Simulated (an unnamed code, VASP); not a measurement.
**Sc: VASP beside the unnamed code**

```
Sc
1.0
     5.12517    0.00000    0.00000
    -2.56259    4.43853    0.00000
     0.00000    0.00000    3.20161
Sc
3
Direct
  0.00000 0.00000 0.00000
  0.33333 0.66667 0.50000
  0.66667 0.33333 0.50000
```

Alike in both runs: task single point; functional revPBE; k mesh 8 × 8 × 11; occupations fermi-dirac, width 0.1 eV; no spin polarisation.

|  | VASP | unnamed code |
| --- | --- | --- |
| version | VASP 6.6.1 | unnamed code |
| potentials or method | VASP PAW PBE potentials, release 64 (Sc_sv) | plane waves (420 eV) with PAW, scalar-relativistic |
| plane-wave cutoff (eV) | 520 | 420 |
| valence electrons in the cell | 33 | 33 |

|  | VASP | unnamed code | unnamed code less VASP |
| --- | --- | --- | --- |
| pressure (GPa) | 2.2 | 2.2 | -0.04 |
| traceless stress, the component that is largest in VASP (GPa) | 0.07 | 0.07 | +0.005 |

VASP's potentials were made for PBE, not for revPBE.
